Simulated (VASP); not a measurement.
# VN in VASP: further runs

VN is run at these levels: PBEsol; tasks: single point.

All numbers are computed with VASP 6.6.1; they aren't measurements. Logs are shortened: lines on timing, memory, paths and dates and some standing lists are left out, and cuts for length are marked.

## 1. The cell of the first run

The cell holds a slab with vacuum, 12 atoms: a = 2.880 Å, b = 2.880 Å, c = 25.182 Å, α = 90.00°, β = 90.00°, γ = 90.00°.

## 2. Single point, PBEsol

INCAR reads:

```
SYSTEM = VN
ALGO     = Normal         ! electronic algorithm
DIPOL    = 0.5 0.5 0.500
EDIFF    = 1E-6           ! SCF threshold, eV
ENCUT    = 520            ! plane-wave cutoff, eV
GGA      = PS             ! functional
IDIPOL   = 3            
ISIF     = 2              ! what is computed and relaxed
ISMEAR   = 0              ! smearing method
LASPH    = .True.         ! aspherical terms in the spheres
LCHARG   = .True.         ! write CHGCAR
LDIPOL   = .True.       
LELF     = .True.         ! ELF
LREAL    = .False.        ! projectors in reciprocal space
LVACPOTAV= .True.       
LVHAR    = .True.       
LWAVE    = .False.        ! write WAVECAR
NBANDS   = 66             ! bands
NELM     = 100            ! most SCF steps
PREC     = Accurate       ! precision mode
SIGMA    = 0.1            ! smearing width, eV
```

KPOINTS reads:

```
k-points
0
Gamma
  12 12 1
  0 0 0
```

POSCAR reads:

```
VN
1.0
    2.8799338846      0.0000000000      0.0000000000
    0.0000000000      2.8799338846      0.0000000000
    0.0000000000      0.0000000000     25.1821038960
V N
6 6
Direct
    0.5000000000      0.5000000000      0.2978305558
    0.0000000000      0.0000000000      0.3786983335
    0.5000000000      0.5000000000      0.4595661112
    0.0000000000      0.0000000000      0.5404338888
    0.5000000000      0.5000000000      0.6213016665
    0.0000000000      0.0000000000      0.7021694442
    0.0000000000      0.0000000000      0.2978305558
    0.5000000000      0.5000000000      0.3786983335
    0.0000000000      0.0000000000      0.4595661112
    0.5000000000      0.5000000000      0.5404338888
    0.0000000000      0.0000000000      0.6213016665
    0.5000000000      0.5000000000      0.7021694442
```

Potentials or basis: VASP PAW PBE potentials, release 64 (V_sv, N).

Command:

```
$ cat potpaw_PBE.64/V_sv/POTCAR potpaw_PBE.64/N/POTCAR > POTCAR
$ mpirun -np 1 vasp_std > vasp.out
```

OUTCAR:

```text
SYSTEM = VN
   EDIFF = 1E-6
   ENCUT = 520
   GGA = PS
   ISIF = 2
   ISMEAR = 0
   LASPH = .True.
   LREAL = .False.
   NELM = 100
   PREC = Accurate

 ion  position               nearest neighbor table
   1  0.500  0.500  0.298-   7 2.04   7 2.04   7 2.04   7 2.04   8 2.04   2 2.88   2 2.88   2 2.88
                             2 2.88
   2  0.000  0.000  0.379-   8 2.04   8 2.04   8 2.04   8 2.04   9 2.04   7 2.04   3 2.88   3 2.88
                             1 2.88   3 2.88   1 2.88   1 2.88   3 2.88   1 2.88
   3  0.500  0.500  0.460-  10 2.04   9 2.04   9 2.04   9 2.04   9 2.04   8 2.04   4 2.88   4 2.88
                             4 2.88   4 2.88   2 2.88   2 2.88   2 2.88   2 2.88
   4  0.000  0.000  0.540-   9 2.04  10 2.04  10 2.04  10 2.04  10 2.04  11 2.04   3 2.88   3 2.88
                             3 2.88   3 2.88   5 2.88   5 2.88   5 2.88   5 2.88
   5  0.500  0.500  0.621-  11 2.04  11 2.04  11 2.04  11 2.04  12 2.04  10 2.04   6 2.88   6 2.88
                             4 2.88   6 2.88   4 2.88   4 2.88   6 2.88   4 2.88
   6  0.000  0.000  0.702-  12 2.04  12 2.04  12 2.04  12 2.04  11 2.04   5 2.88   5 2.88   5 2.88
                             5 2.88
   7  0.000  0.000  0.298-   1 2.04   1 2.04   1 2.04   1 2.04   2 2.04
   8  0.500  0.500  0.379-   2 2.04   2 2.04   2 2.04   2 2.04   3 2.04   1 2.04
   9  0.000  0.000  0.460-   4 2.04   3 2.04   3 2.04   3 2.04   3 2.04   2 2.04
  10  0.500  0.500  0.540-   3 2.04   4 2.04   4 2.04   4 2.04   4 2.04   5 2.04
  11  0.000  0.000  0.621-   5 2.04   5 2.04   5 2.04   5 2.04   6 2.04   4 2.04
  12  0.500  0.500  0.702-   6 2.04   6 2.04   6 2.04   6 2.04   5 2.04

  LATTYP: Found a simple tetragonal cell.
 ALAT       =     2.8799338846
 C/A-ratio  =     8.7439868084

  Lattice vectors:

 A1 = (   2.8799338846,   0.0000000000,   0.0000000000)
 A2 = (   0.0000000000,   2.8799338846,   0.0000000000)
 A3 = (   0.0000000000,   0.0000000000,  25.1821038960)

Analysis of symmetry for initial positions (statically):
=====================================================================
 Subroutine PRICEL returns:
 Original cell was already a primitive cell.

 Routine SETGRP: Setting up the symmetry group for a
 simple tetragonal supercell.

 Subroutine GETGRP returns: Found 16 space group operations
 (whereof  8 operations were pure point group operations)
 out of a pool of 16 trial point group operations.

The static configuration has the point symmetry C_4v.
 The point group associated with its full space group is D_4h.

Analysis of symmetry for dynamics (positions and initial velocities):
=====================================================================
 Subroutine PRICEL returns:
 Original cell was already a primitive cell.

 Routine SETGRP: Setting up the symmetry group for a
 simple tetragonal supercell.

 Subroutine GETGRP returns: Found 16 space group operations
 (whereof  8 operations were pure point group operations)
 out of a pool of 16 trial point group operations.

The dynamic configuration has the point symmetry C_4v.
 The point group associated with its full space group is D_4h.

 Subroutine INISYM returns: Found 16 space group operations
 (whereof  8 operations are pure point group operations),
 and found     1 'primitive' translations

----------------------------------------------------------------------------------------

                                     Primitive cell

  volume of cell :     208.8609

  direct lattice vectors                    reciprocal lattice vectors
     2.879933885  0.000000000  0.000000000     0.347230193  0.000000000  0.000000000
     0.000000000  2.879933885  0.000000000     0.000000000  0.347230193  0.000000000
     0.000000000  0.000000000 25.182103896     0.000000000  0.000000000  0.039710741

  length of vectors
     2.879933885  2.879933885 25.182103896     0.347230193  0.347230193  0.039710741

  position of ions in fractional coordinates (direct lattice)
     0.500000000  0.500000000  0.297830556
     0.000000000  0.000000000  0.378698333
     0.500000000  0.500000000  0.459566111
     0.000000000  0.000000000  0.540433889
     0.500000000  0.500000000  0.621301667
     0.000000000  0.000000000  0.702169444
     0.000000000  0.000000000  0.297830556
     0.500000000  0.500000000  0.378698333
     0.000000000  0.000000000  0.459566111
     0.500000000  0.500000000  0.540433889
     0.000000000  0.000000000  0.621301667
     0.500000000  0.500000000  0.702169444

[... 32 lines left out ...]

  Shift w.r.t. Gamma in fractional coordinates (k-lattice)
     0.000000000  0.000000000  0.000000000

 Subroutine IBZKPT returns following result:
 ===========================================

 Found     28 irreducible k-points:

 Following reciprocal coordinates:
            Coordinates               Weight
  0.000000  0.000000  0.000000      1.000000
  0.083333  0.000000  0.000000      4.000000
  0.166667  0.000000  0.000000      4.000000
  0.250000  0.000000  0.000000      4.000000
  0.333333  0.000000  0.000000      4.000000
  0.416667  0.000000  0.000000      4.000000
[... 16 lines left out ...]
  0.333333  0.333333  0.000000      4.000000
  0.416667  0.333333  0.000000      8.000000
 [... further k-points ...]
   k-points           NKPTS =     28   k-points in BZ     NKDIM =     28   number of bands    NBANDS=     66
   number of dos      NEDOS =    301   number of ions     NIONS =     12
   total plane-waves  NPLWV = 110592
   dimension x,y,z NGX =    24 NGY =   24 NGZ =  192
   dimension x,y,z NGXF=    48 NGYF=   48 NGZF=  384
   ions per type =               6   6
   NGX,Y,Z   is equivalent  to a cutoff of  13.85, 13.85, 12.68 a.u.
   NGXF,Y,Z  is equivalent  to a cutoff of  27.71, 27.71, 25.35 a.u.
 SYSTEM =  VN
   PREC   = accura    normal or accurate (medium, high low for compatibility)
   ISTART =      0    job   : 0-new  1-cont  2-samecut
   ICHARG =      2    charge: 1-file 2-atom 10-const
   ISPIN  =      1    spin polarized calculation?
   LNONCOLLINEAR =      F non collinear calculations
   LSORBIT =      F    spin-orbit coupling
   LASPH  =      T    aspherical Exc in radial PAW
   ENCUT  =  520.0 eV  38.22 Ry    6.18 a.u.   5.35  5.35 46.82*2*pi/ulx,y,z
   NELM   =    100;   NELMIN=  2; NELMDL= -5     # of ELM steps
   EDIFF  = 0.1E-05   stopping-criterion for ELM
   LREAL  =      F    real-space projection
   EDIFFG = 0.1E-04   stopping-criterion for IOM
   NSW    =      0    number of steps for IOM
   IBRION =     -1    ionic relax: 0-MD 1-quasi-New 2-CG
   NFREE  =      0    steps in history (QN), initial steepest desc. (CG)
   ISIF   =      2    stress and relaxation
   ISYM   =      2    0-nonsym 1-usesym 2-fastsym
   POTIM  = 0.5000    time-step for ionic-motion
   TEBEG  =    0.0;   TEEND  =   0.0 temperature during run
   PSTRESS=    0.0 pullay stress
   NELECT =     108.0000    total number of electrons
   NUPDOWN=      -1.0000    fix difference up-down
   EMIN   =  10.00;   EMAX   =-10.00  energy-range for DOS
   EFERMI =   0.00;   METHOD = LEGACY
   ISMEAR =     0;   SIGMA  =   0.10  broadening in eV -4-tet -1-fermi 0-gaus
   EFERMI_NEDOS =   21; number of points for ismear=-14 and -15
   IALGO  =     38    algorithm
   IMIX   =      4    mixing-type and parameters
     AMIX     =   0.40;   BMIX     =  1.00
     AMIX_MAG =   1.60;   BMIX_MAG =  1.00
  volume/ion in A,a.u.               =      17.41       117.46
  Fermi-wavevector in a.u.,A,eV,Ry     =   1.314005  2.483110 23.491949  1.726610
  Thomas-Fermi vector in A             =   2.444288
   LORBIT       =      0    0 simple, 1 ext, 2 COOP (PROOUT), +10 PAW based schemes
   GGA     = PS    functional components
   LHFCALC =     F    Hartree Fock is set to
   AEXX    =    0.0000 exact exchange contribution
   IVDW    =     0    specifies the selected vdW correction
   LEPSILON=     F    determine dielectric tensor
   LRPA    =     F    only Hartree local field effects (RPA)
 non-spin polarized calculation
 Gauss-broadening in eV      SIGMA  =   0.10
  energy-cutoff  :      520.00
  volume of cell :      208.86
 maximum number of plane-waves:      5677
 NGX is ok and might be reduce to    24
   NGX = 11   NGY = 11   NGZ = 93

 number of electron     107.9999960 magnetization

 dipolmoment           0.000000      0.000000      0.000000 electrons x Angstroem

 Free energy of the ion-electron system (eV)
  ---------------------------------------------------
  ext. energy  EPLUGINS =         0.00000000
  ---------------------------------------------------
  free energy    TOTEN  =      -121.76904495 eV

  energy without entropy =     -121.71991760  energy(sigma->0) =     -121.74448128

 E-fermi :   4.2491     XC(G=0):  -7.5997

 val. band max:        4.2310181122   @ k =   0.0833   0.0000   0.0000
 cond. band min:       4.2571316821   @ k =   0.3333   0.1667   0.0000
 fundamental gap:      0.0261135699
 Fermi energy:         4.2491235174

 k-point     1 :       0.0000    0.0000    0.0000
  band No.  band energies     occupation
      1     -60.9244      2.00000
      2     -60.8727      2.00000
      3     -60.8224      2.00000
      4     -60.8174      2.00000
      5     -60.7658      2.00000
      6     -60.7641      2.00000
[... 1645 lines left out ...]
     65       5.6484      0.00000
     66       5.6994      0.00000

 [... further k-points ...]

------------------------ aborting loop because EDIFF is reached ----------------------------------------

  FORCE on cell =-STRESS in cart. coord.  units (eV):
  Direction    XX          YY          ZZ          XY          YZ          ZX
  --------------------------------------------------------------------------------------
  -------------------------------------------------------------------------------------
  Total       -5.8024951     -5.8024951     -3.1480311      0.0000000      0.0000000     -0.0000000
  in kB      -44.5110987    -44.5110987    -24.1486330      0.0000000      0.0000000     -0.0000000
  external PRESSURE =     -37.7236102 kB  Pullay stress =       0.0000000 kB

 VOLUME and BASIS-vectors are now :
 -----------------------------------------------------------------------------
  energy-cutoff  :      520.00
  volume of cell :      208.86
      direct lattice vectors                 reciprocal lattice vectors
     2.879933885  0.000000000  0.000000000     0.347230193  0.000000000  0.000000000
     0.000000000  2.879933885  0.000000000     0.000000000  0.347230193  0.000000000
     0.000000000  0.000000000 25.182103896     0.000000000  0.000000000  0.039710741

 POSITION                                       TOTAL-FORCE (eV/Angst)
 -----------------------------------------------------------------------------------
      1.43997      1.43997      7.50000         0.000000     -0.000000      2.626778
      0.00000      0.00000      9.53642         0.000000      0.000000     -0.393391
      1.43997      1.43997     11.57284        -0.000000      0.000000      0.576415
      0.00000      0.00000     13.60926         0.000000     -0.000000     -0.576415
      1.43997      1.43997     15.64568         0.000000      0.000000      0.393391
      0.00000      0.00000     17.68210         0.000000      0.000000     -2.626778
      0.00000      0.00000      7.50000         0.000000      0.000000     -1.595423
      1.43997      1.43997      9.53642         0.000000      0.000000     -1.061401
      0.00000      0.00000     11.57284         0.000000      0.000000      0.116763
      1.43997      1.43997     13.60926         0.000000     -0.000000     -0.116763
      0.00000      0.00000     15.64568         0.000000     -0.000000      1.061401
      1.43997      1.43997     17.68210         0.000000     -0.000000      1.595423
 -----------------------------------------------------------------------------------
    total drift:                                0.000000     -0.000000      0.000000

  FREE ENERGIE OF THE ION-ELECTRON SYSTEM (eV)
  ---------------------------------------------------
  free  energy   TOTEN  =      -121.7690449530 eV

  energy  without entropy=     -121.7199175986  energy(sigma->0) =     -121.74448128

 vacuum level on the upper side and lower side of the slab         7.685         7.685
```

Run time: 50 min. Hardware: 1 thread of Intel Xeon 8259CL, shared host; peak memory 0.45 GiB.

What came out:

| Property | Result |
| --- | --- |
| Free energy | -121.7690 eV |
| Largest force | 2.627 eV/Å |
| Band gap on the k mesh | zero (bands 54 and 55 overlap by 1.57 eV) |

Forces in eV/Å, atoms in the order of the input:
```
V    0.000  0.000  2.627
V    0.000  0.000 -0.393
V    0.000  0.000  0.576
V    0.000  0.000 -0.576
V    0.000  0.000  0.393
V    0.000  0.000 -2.627
N    0.000  0.000 -1.595
N    0.000  0.000 -1.061
N    0.000  0.000  0.117
N    0.000  0.000 -0.117
N    0.000  0.000  1.061
N    0.000  0.000  1.595
```

Caveat: the PAW data sets were made with another functional, which shifts forces and pressure a little; the run has no spin polarisation.

## 3. Single point, PBEsol

INCAR reads:

```
  PREC = Accurate
  ENCUT = 520
  EDIFF = 1E-6
  ISMEAR = 0
  SIGMA = 0.1
  LREAL = False
  LASPH = True
  NELM = 60
  ALGO = Normal
  ISIF = 2
  LWAVE = False
  LCHARG = False
  LDIPOL = True
  IDIPOL = 3
  DIPOL = 0.5 0.5 0.500
  GGA = PS
  NBANDS = 66
```

KPOINTS reads:

```
regular mesh
0
Gamma
  12 12 1
```

POSCAR reads:

```
VN
1.0
    2.8799338846      0.0000000000      0.0000000000
    0.0000000000      2.8799338846      0.0000000000
    0.0000000000      0.0000000000     25.1821038960
V N
6 6
Direct
    0.5000000000      0.5000000000      0.3023776504
    0.0000000000      0.0000000000      0.3748943881
    0.5000000000      0.5000000000      0.4630129035
    0.0000000000      0.0000000000      0.5369870989
    0.5000000000      0.5000000000      0.6251056063
    0.0000000000      0.0000000000      0.6976223539
    0.0000000000      0.0000000000      0.2916780714
    0.5000000000      0.5000000000      0.3783591837
    0.0000000000      0.0000000000      0.4574600657
    0.5000000000      0.5000000000      0.5425399290
    0.0000000000      0.0000000000      0.6216408146
    0.5000000000      0.5000000000      0.7083219345
```

Potentials or basis: VASP PAW PBE potentials, release 64 (V_sv, N).

Command:

```
$ cat potpaw_PBE.64/V_sv/POTCAR potpaw_PBE.64/N/POTCAR > POTCAR
$ mpirun -np 1 vasp_std > vasp.out
```

OUTCAR:

```text
PREC = Accurate
   ENCUT = 520
   EDIFF = 1E-6
   ISMEAR = 0
   LREAL = False
   LASPH = True
   NELM = 60
   ISIF = 2
   GGA = PS

 ion  position               nearest neighbor table
   1  0.500  0.500  0.302-   8 1.91   7 2.05   7 2.05   7 2.05   7 2.05   2 2.74   2 2.74   2 2.74
                             2 2.74
   2  0.000  0.000  0.375-   8 2.04   8 2.04   8 2.04   8 2.04   9 2.08   7 2.10   1 2.74   1 2.74
                             1 2.74   1 2.74
   3  0.500  0.500  0.463-  10 2.00   9 2.04   9 2.04   9 2.04   9 2.04   8 2.13   4 2.76   4 2.76
                             4 2.76   4 2.76
   4  0.000  0.000  0.537-   9 2.00  10 2.04  10 2.04  10 2.04  10 2.04  11 2.13   3 2.76   3 2.76
                             3 2.76   3 2.76
   5  0.500  0.500  0.625-  11 2.04  11 2.04  11 2.04  11 2.04  10 2.08  12 2.10   6 2.74   6 2.74
                             6 2.74   6 2.74
   6  0.000  0.000  0.698-  11 1.91  12 2.05  12 2.05  12 2.05  12 2.05   5 2.74   5 2.74   5 2.74
                             5 2.74
   7  0.000  0.000  0.292-   1 2.05   1 2.05   1 2.05   1 2.05   2 2.10
   8  0.500  0.500  0.378-   1 1.91   2 2.04   2 2.04   2 2.04   2 2.04   3 2.13
   9  0.000  0.000  0.457-   4 2.00   3 2.04   3 2.04   3 2.04   3 2.04   2 2.08
  10  0.500  0.500  0.543-   3 2.00   4 2.04   4 2.04   4 2.04   4 2.04   5 2.08
[... 1886 lines left out ...]
  -------------------------------------------------------------------------------------
  Total       -8.5055906     -8.5055906      0.4980683      0.0000000      0.0000000      0.0000000
  in kB      -65.2466186    -65.2466186      3.8206957      0.0000000      0.0000000      0.0000000
  external PRESSURE =     -42.2241805 kB  Pullay stress =       0.0000000 kB

 VOLUME and BASIS-vectors are now :
 -----------------------------------------------------------------------------
  energy-cutoff  :      520.00
  volume of cell :      208.86
      direct lattice vectors                 reciprocal lattice vectors
     2.879933885  0.000000000  0.000000000     0.347230193  0.000000000  0.000000000
     0.000000000  2.879933885  0.000000000     0.000000000  0.347230193  0.000000000
     0.000000000  0.000000000 25.182103896     0.000000000  0.000000000  0.039710741

 POSITION                                       TOTAL-FORCE (eV/Angst)
 -----------------------------------------------------------------------------------
      1.43997      1.43997      7.61451         0.000000     -0.000000     -0.070174
      0.00000      0.00000      9.44063         0.000000      0.000000      0.028366
      1.43997      1.43997     11.65964         0.000000     -0.000000     -0.024879
      0.00000      0.00000     13.52246        -0.000000     -0.000000      0.024879
      1.43997      1.43997     15.74147        -0.000000      0.000000     -0.028366
      0.00000      0.00000     17.56760         0.000000     -0.000000      0.070174
      0.00000      0.00000      7.34507         0.000000      0.000000     -0.014224
      1.43997      1.43997      9.52788         0.000000     -0.000000      0.019560
      0.00000      0.00000     11.51981         0.000000     -0.000000     -0.009135
      1.43997      1.43997     13.66230        -0.000000      0.000000      0.009135
      0.00000      0.00000     15.65422         0.000000     -0.000000     -0.019560
      1.43997      1.43997     17.83704         0.000000     -0.000000      0.014224
 -----------------------------------------------------------------------------------
    total drift:                                0.000000     -0.000000      0.001463

  FREE ENERGIE OF THE ION-ELECTRON SYSTEM (eV)
  ---------------------------------------------------
  free  energy   TOTEN  =      -122.5045104985 eV

  energy  without entropy=     -122.4585605980  energy(sigma->0) =     -122.48153555

 vacuum level on the upper side and lower side of the slab         7.668         7.668
```

Run time: 36 min. Hardware: 1 thread of Intel Xeon 8259CL, shared host; peak memory 0.45 GiB.

What came out:

| Item | Value |
| --- | --- |
| Free energy | -122.5045 eV |
| Largest force | 0.070 eV/Å |
| Band gap on the k mesh | zero (bands 54 and 55 overlap by 1.82 eV) |

Forces in eV/Å, atoms in the order of the input:
```
V    0.000  0.000 -0.070
V    0.000  0.000  0.028
V    0.000  0.000 -0.025
V    0.000  0.000  0.025
V    0.000  0.000 -0.028
V    0.000  0.000  0.070
N    0.000  0.000 -0.014
N    0.000  0.000  0.020
N    0.000  0.000 -0.009
N    0.000  0.000  0.009
N    0.000  0.000 -0.020
N    0.000  0.000  0.014
```

Levels at points of the mesh, in eV from the Fermi level:
```csv
k point,band 50,band 51,band 52,band 53,band 54,band 55,band 56,band 57,band 58,band 59
"(0.00, 0.00, 0.00)",-2.30,-2.30,-2.22,-1.75,-1.54,-1.29,-1.29,-0.43,-0.35,-0.35
"(0.50, 0.00, 0.00)",0.16,0.28,0.28,0.53,0.53,0.67,0.67,0.74,0.74,0.85
"(0.50, 0.50, 0.00)",-2.96,-2.03,-2.03,-1.04,-1.04,0.74,0.74,1.36,1.36,1.42
```

Caveat: the PAW data sets were made with another functional, which shifts forces and pressure a little; the run has no spin polarisation. With open d or f shells a metallic result of PBEsol can be an artefact of self-interaction; +U or a hybrid may open a gap.

The gap in the log of VASP goes by the Fermi energy; the results here count the filled bands.